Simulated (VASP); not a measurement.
# MgI2 (P-3m1) in VASP: electric field gradients with r2SCAN

Aim: the electric field gradients of MgI2 with r2SCAN.

Program: VASP 6.6.1. These are calculated values, not measurements. Logs are shortened: lines on timing, memory, paths and dates and some standing lists are left out, and cuts for length are marked.

### Step 1. The cell of the first run

It takes space group P-3m1 (No. 164, trigonal). The conventional cell has a = 4.140 Å, b = 4.140 Å, c = 6.880 Å, α = 90.00°, β = 90.00°, γ = 120.00°. Within 3.9 Å of Mg (site symmetry -3m) lie 6 I at 2.94 Å. I (site symmetry 3m) has 3 Mg at 2.94 Å within 3.9 Å.

### Step 2. Electric field gradients, r2SCAN

Input file POSCAR:

```
MgI2
1.0
    4.1400000000      0.0000000000      0.0000000000
   -2.0700000000      3.5853451717      0.0000000000
    0.0000000000      0.0000000000      6.8800000000
Mg I
1 2
Direct
    0.0000000000      0.0000000000      0.0000000000
    0.3333333333      0.6666666667      0.2500000000
    0.6666666667      0.3333333333      0.7500000000
```

Input file INCAR.step1:

```
SYSTEM = MgI2
ALGO     = Normal         ! electronic algorithm
EDIFF    = 1E-4           ! SCF threshold, eV
ENCUT    = 520            ! plane-wave cutoff, eV
GGA      = PE             ! functional
ISMEAR   = -1             ! smearing method
LASPH    = .TRUE.         ! aspherical terms in the spheres
LCHARG   = .FALSE.        ! write CHGCAR
LREAL    = .FALSE.        ! projectors in reciprocal space
LWAVE    = .TRUE.         ! write WAVECAR
NBANDS   = 15             ! bands
NELM     = 80             ! most SCF steps
PREC     = Accurate       ! precision mode
SIGMA    = 0.03           ! smearing width, eV
```

Input file INCAR.step2:

```
SYSTEM = MgI2
ALGO     = Normal         ! electronic algorithm
EDIFF    = 1E-8           ! SCF threshold, eV
ENCUT    = 520            ! plane-wave cutoff, eV
ISIF     = 2              ! what is computed and relaxed
ISMEAR   = -1             ! smearing method
ISTART   = 1            
LASPH    = .TRUE.         ! aspherical terms in the spheres
LCHARG   = .FALSE.        ! write CHGCAR
LEFG     = .TRUE.       
LMIXTAU  = .TRUE.       
LREAL    = .FALSE.        ! projectors in reciprocal space
LWAVE    = .FALSE.        ! write WAVECAR
METAGGA  = R2SCAN         ! meta-GGA
NBANDS   = 15             ! bands
NELM     = 80             ! most SCF steps
PREC     = Accurate       ! precision mode
SIGMA    = 0.03           ! smearing width, eV
```

Input file KPOINTS:

```
k-points
0
G
  7 7 4
  0 0 0
```

Potentials or basis: VASP PAW PBE potentials, release 64 (Mg, I).

Launch:

```console
cat potpaw_PBE.64/Mg/POTCAR potpaw_PBE.64/I/POTCAR > POTCAR
cp INCAR.step1 INCAR
mpirun -np 1 vasp_std > vasp.out
cp INCAR.step2 INCAR
mpirun -np 1 vasp_std > vasp.out
```

OUTCAR:

```text
SYSTEM = MgI2
   EDIFF = 1E-8
   ENCUT = 520
   ISIF = 2
   ISMEAR = -1
   ISTART = 1
   LASPH = .TRUE.
   LREAL = .FALSE.
   METAGGA = R2SCAN
   NELM = 80
   PREC = Accurate

 ion  position               nearest neighbor table
   1  0.000  0.000  0.000-   2 2.94   3 2.94   3 2.94   2 2.94   3 2.94   2 2.94
   2  0.333  0.667  0.250-   1 2.94   1 2.94   1 2.94
   3  0.667  0.333  0.750-   1 2.94   1 2.94   1 2.94

  LATTYP: Found a hexagonal cell.
 ALAT       =     4.1400000000
 C/A-ratio  =     1.6618357488

  Lattice vectors:

 A1 = (   4.1400000000,   0.0000000000,   0.0000000000)
 A2 = (  -2.0700000000,   3.5853451717,   0.0000000000)
 A3 = (   0.0000000000,   0.0000000000,   6.8800000000)

Analysis of symmetry for initial positions (statically):
=====================================================================
 Subroutine PRICEL returns:
 Original cell was already a primitive cell.

 Routine SETGRP: Setting up the symmetry group for a
 hexagonal supercell.

 Subroutine GETGRP returns: Found 12 space group operations
 (whereof 12 operations were pure point group operations)
 out of a pool of 24 trial point group operations.

The static configuration has the point symmetry D_3d.

Analysis of symmetry for dynamics (positions and initial velocities):
=====================================================================
 Subroutine PRICEL returns:
 Original cell was already a primitive cell.

 Routine SETGRP: Setting up the symmetry group for a
 hexagonal supercell.

 Subroutine GETGRP returns: Found 12 space group operations
 (whereof 12 operations were pure point group operations)
 out of a pool of 24 trial point group operations.

The dynamic configuration has the point symmetry D_3d.

 Subroutine INISYM returns: Found 12 space group operations
 (whereof 12 operations are pure point group operations),
 and found     1 'primitive' translations

----------------------------------------------------------------------------------------

                                     Primitive cell

  volume of cell :     102.1221

  direct lattice vectors                    reciprocal lattice vectors
     4.140000000  0.000000000  0.000000000     0.241545894  0.139456587  0.000000000
    -2.070000000  3.585345172  0.000000000     0.000000000  0.278913174  0.000000000
     0.000000000  0.000000000  6.880000000     0.000000000  0.000000000  0.145348837

  length of vectors
     4.140000000  4.140000000  6.880000000     0.278913174  0.278913174  0.145348837

  position of ions in fractional coordinates (direct lattice)
     0.000000000  0.000000000  0.000000000
     0.333333333  0.666666667  0.250000000
     0.666666667  0.333333333  0.750000000

  ion indices of the primitive-cell ions
   primitive index   ion index
                 1           1
                 2           2
                 3           3

----------------------------------------------------------------------------------------

 KPOINTS: k-points

Automatic generation of k-mesh.
 Grid dimensions read from file:
 generate k-points for:    7    7    4

 Generating k-lattice:

  Cartesian coordinates                     Fractional coordinates (reciprocal lattice)
     0.034506556  0.019922370  0.000000000     0.142857143 -0.000000000  0.000000000
     0.000000000  0.039844739  0.000000000     0.000000000  0.142857143  0.000000000
     0.000000000  0.000000000  0.036337209     0.000000000  0.000000000  0.250000000

  Length of vectors
     0.039844739  0.039844739  0.036337209

  Shift w.r.t. Gamma in fractional coordinates (k-lattice)
     0.000000000  0.000000000  0.000000000

 Subroutine IBZKPT returns following result:
 ===========================================

 Found     28 irreducible k-points:

 Following reciprocal coordinates:
            Coordinates               Weight
  0.000000  0.000000  0.000000      1.000000
  0.142857 -0.000000  0.000000      6.000000
  0.285714 -0.000000  0.000000      6.000000
  0.428571  0.000000  0.000000      6.000000
  0.142857  0.142857  0.000000      6.000000
  0.285714  0.142857  0.000000     12.000000
[... 16 lines left out ...]
  0.285714 -0.000000  0.500000      6.000000
  0.428571  0.000000  0.500000      6.000000
 [... further k-points ...]
   k-points           NKPTS =     28   k-points in BZ     NKDIM =     28   number of bands    NBANDS=     15
   number of dos      NEDOS =    301   number of ions     NIONS =      3
   total plane-waves  NPLWV =  55296
   dimension x,y,z NGX =    32 NGY =   32 NGZ =   54
   dimension x,y,z NGXF=    64 NGYF=   64 NGZF=  108
   ions per type =               1   2
   NGX,Y,Z   is equivalent  to a cutoff of  12.85, 12.85, 13.05 a.u.
   NGXF,Y,Z  is equivalent  to a cutoff of  25.70, 25.70, 26.10 a.u.
 SYSTEM =  MgI2
   PREC   = accura    normal or accurate (medium, high low for compatibility)
   ISTART =      1    job   : 0-new  1-cont  2-samecut
   ICHARG =      0    charge: 1-file 2-atom 10-const
   ISPIN  =      1    spin polarized calculation?
   LNONCOLLINEAR =      F non collinear calculations
   LSORBIT =      F    spin-orbit coupling
   LASPH  =      T    aspherical Exc in radial PAW
   ENCUT  =  520.0 eV  38.22 Ry    6.18 a.u.   7.70  7.70 12.79*2*pi/ulx,y,z
   NELM   =     80;   NELMIN=  2; NELMDL=  0     # of ELM steps
   EDIFF  = 0.1E-07   stopping-criterion for ELM
   LREAL  =      F    real-space projection
   EDIFFG = 0.1E-06   stopping-criterion for IOM
   NSW    =      0    number of steps for IOM
   IBRION =     -1    ionic relax: 0-MD 1-quasi-New 2-CG
   NFREE  =      0    steps in history (QN), initial steepest desc. (CG)
   ISIF   =      2    stress and relaxation
   ISYM   =      2    0-nonsym 1-usesym 2-fastsym
   POTIM  = 0.5000    time-step for ionic-motion
   TEBEG  =    0.0;   TEEND  =   0.0 temperature during run
   PSTRESS=    0.0 pullay stress
   NELECT =      16.0000    total number of electrons
   NUPDOWN=      -1.0000    fix difference up-down
   EMIN   =  10.00;   EMAX   =-10.00  energy-range for DOS
   EFERMI =   0.00;   METHOD = LEGACY
   ISMEAR =    -1;   SIGMA  =   0.03  broadening in eV -4-tet -1-fermi 0-gaus
   EFERMI_NEDOS =   21; number of points for ismear=-14 and -15
   IALGO  =     38    algorithm
   IMIX   =      4    mixing-type and parameters
     AMIX     =   0.40;   BMIX     =  1.00
     AMIX_MAG =   1.60;   BMIX_MAG =  1.00
  volume/ion in A,a.u.               =      34.04       229.72
  Fermi-wavevector in a.u.,A,eV,Ry     =   0.882555  1.667786 10.597613  0.778903
  Thomas-Fermi vector in A             =   2.003202
   LORBIT       =      0    0 simple, 1 ext, 2 COOP (PROOUT), +10 PAW based schemes
   METAGGA = R2SCAN    functional components
   LHFCALC =     F    Hartree Fock is set to
   AEXX    =    0.0000 exact exchange contribution
   IVDW    =     0    specifies the selected vdW correction
   LEPSILON=     F    determine dielectric tensor
   LRPA    =     F    only Hartree local field effects (RPA)
 non-spin polarized calculation
  energy-cutoff  :      520.00
  volume of cell :      102.12
 maximum number of plane-waves:      2779
 NGX is ok and might be reduce to    32

 number of electron      16.0000002 magnetization

 Free energy of the ion-electron system (eV)
  ---------------------------------------------------
  ext. energy  EPLUGINS =         0.00000000
  ---------------------------------------------------
  free energy    TOTEN  =       -56.90532130 eV

  energy without entropy =      -56.90532130  energy(sigma->0) =      -56.90532130

 E-fermi :   2.7215     XC(G=0):  -8.6157

 val. band max:        2.0624590354   @ k =   0.0000   0.0000   0.0000
 cond. band min:       6.1514968818   @ k =   0.0000   0.4286   0.2500
 fundamental gap:      4.0890378464
 Fermi energy:         2.7214755910

 k-point     1 :       0.0000    0.0000    0.0000
  band No.  band energies     occupation
      1     -10.3411      2.00000
      2      -9.6200      2.00000
      3      -1.5548      2.00000
      4       1.6796      2.00000
      5       1.6796      2.00000
      6       2.0450      2.00000
      7       2.0625      2.00000
      8       2.0625      2.00000
      9       6.4996      0.00000
     10       7.5816      0.00000
     11       9.4704      0.00000
     12       9.4704      0.00000
     13      10.1103      0.00000
     14      10.9242      0.00000
     15      10.9242      0.00000

 k-point     2 :       0.1429   -0.0000    0.0000
  band No.  band energies     occupation
      1     -10.2297      2.00000
      2      -9.5595      2.00000
      3      -1.3936      2.00000
      4       0.9110      2.00000
      5       1.3773      2.00000
      6       1.4392      2.00000
      7       1.9713      2.00000
      8       2.0143      2.00000
      9       7.1933      0.00000
     10       8.1756      0.00000
     11       8.8569      0.00000
     12       9.7432      0.00000
     13      10.0351      0.00000
     14      10.6969      0.00000
     15      11.2265      0.00000
[... 365 lines left out ...]
      3      -0.9188      2.00000
      4      -0.4002      2.00000
      5       0.8954      2.00000
      6       1.0496      2.00000
      7       1.2317      2.00000
      8       1.5763      2.00000
      9       6.7990      0.00000
     10       8.1846      0.00000
     11       9.0244      0.00000
     12       9.4449      0.00000
     13      10.2461      0.00000
     14      11.6112      0.00000
     15      11.9510      0.00000

 k-point    24 :       0.4286    0.0000    0.5000
  band No.  band energies     occupation
      1      -9.5528      2.00000
      2      -9.4617      2.00000
      3      -1.4949      2.00000
      4      -1.0886      2.00000
      5       0.9107      2.00000
      6       0.9880      2.00000
      7       1.1861      2.00000
      8       1.3783      2.00000
      9       6.2357      0.00000
     10       7.7583      0.00000
     11       8.3969      0.00000
     12       8.6979      0.00000
     13      10.3800      0.00000
     14      12.4263      0.00000
     15      12.8208      0.00000

 [... further k-points ...]
[... 5 lines left out ...]
  --------------------------------------------------------------------------------------
  -------------------------------------------------------------------------------------
  Total        0.1861774      0.1861774     -0.3157425      0.0000000     -0.0000000      0.0000000
  in kB        2.9209080      2.9209080     -4.9536336      0.0000000     -0.0000000      0.0000000
  external PRESSURE =       0.2960608 kB  Pullay stress =       0.0000000 kB

 VOLUME and BASIS-vectors are now :
 -----------------------------------------------------------------------------
  energy-cutoff  :      520.00
  volume of cell :      102.12
      direct lattice vectors                 reciprocal lattice vectors
     4.140000000  0.000000000  0.000000000     0.241545894  0.139456587  0.000000000
    -2.070000000  3.585345172  0.000000000     0.000000000  0.278913174  0.000000000
     0.000000000  0.000000000  6.880000000     0.000000000  0.000000000  0.145348837

 POSITION                                       TOTAL-FORCE (eV/Angst)
 -----------------------------------------------------------------------------------
      0.00000      0.00000      0.00000         0.000000      0.000000      0.000000
     -0.00000      2.39023      1.72000         0.000000      0.000000     -0.317350
      2.07000      1.19512      5.16000        -0.000000      0.000000      0.317350
 -----------------------------------------------------------------------------------
    total drift:                                0.000000     -0.000000      0.000000

  FREE ENERGIE OF THE ION-ELECTRON SYSTEM (eV)
  ---------------------------------------------------
  free  energy   TOTEN  =       -56.9053212967 eV

  energy  without entropy=      -56.9053212967  energy(sigma->0) =      -56.90532130

 Electric field gradients (V/A^2)
---------------------------------------------------------------------
 ion       V_xx      V_yy      V_zz      V_xy      V_xz      V_yz
---------------------------------------------------------------------
   1       0.177     0.177    -0.354    -0.000    -0.000     0.000
   2       7.349     7.349   -14.698    -0.000    -0.000     0.000
   3       7.349     7.349   -14.698    -0.000    -0.000     0.000
---------------------------------------------------------------------

 Electric field gradients after diagonalization (V/A^2)
 (convention: |V_zz| > |V_xx| > |V_yy|)
----------------------------------------------------------------------
 ion       V_xx      V_yy      V_zz     asymmetry (V_yy - V_xx)/ V_zz
----------------------------------------------------------------------
   1       0.177     0.177    -0.354       0.000
   2       7.349     7.349   -14.698       0.000
   3       7.349     7.349   -14.698       0.000
----------------------------------------------------------------------

           NMR quadrupolar parameters

 Cq : quadrupolar parameter    Cq=e*Q*V_zz/h
 eta: asymmetry parameters     (V_yy - V_xx)/ V_zz
 Q  : nuclear electric quadrupole moment in mb (millibarn)
----------------------------------------------------------------------
 ion       Cq(MHz)       eta       Q (mb)
----------------------------------------------------------------------
   1      -0.001       0.000       1.000
   2      -0.036       0.000       1.000
   3      -0.036       0.000       1.000
----------------------------------------------------------------------
```

Wall time 3.6 min (1 thread of Intel Xeon Platinum 8488C (Sapphire Rapids), shared host); peak memory 0.26 GiB.

What came out:

| Property | Result |
| --- | --- |
| Free energy | -56.9053 eV |
| Pressure | 0.0 GPa |
| Largest force | 0.317 eV/Å |
| Band gap on the k mesh | 4.09 eV (least direct gap 4.44 eV) |
| Largest electric field gradient by atom | Mg -0.4; I -14.7 V/Å² |

Forces in eV/Å, atoms in the order of the input:
```
Mg   0.000  0.000  0.000
I    0.000  0.000 -0.317
I    0.000  0.000  0.317
```

Stress tensor (GPa, compression positive):
```
 0.29  0.00  0.00
 0.00  0.29  0.00
 0.00  0.00 -0.50
```

Levels at points of the mesh, in eV from the valence-band top:
```tsv
k point	band 4	band 5	band 6	band 7	band 8	band 9	band 10	band 11	band 12	band 13
(0.00, 0.00, 0.00)	-0.38	-0.38	-0.02	0.00	0.00	4.44	5.52	7.41	7.41	8.05
(0.00, 0.00, 0.50)	-1.60	-0.26	-0.26	-0.13	-0.13	5.47	5.62	7.20	7.20	8.42
```

Electric field gradients, principal values (V/Å²):
```
atom  least  middle  greatest (by size)
1 Mg  0.177   0.177              -0.354
 2 I  7.349   7.349             -14.698
 3 I  7.349   7.349             -14.698
```

Caveat: without QUAD_EFG the Cq values of the log hold for a quadrupole moment of 1 mb, not for the nuclei; the PAW data sets were made with another functional, which shifts forces and pressure a little; spin-orbit coupling is left out, which moves the levels of the heavy elements. A k mesh can miss the band edges.
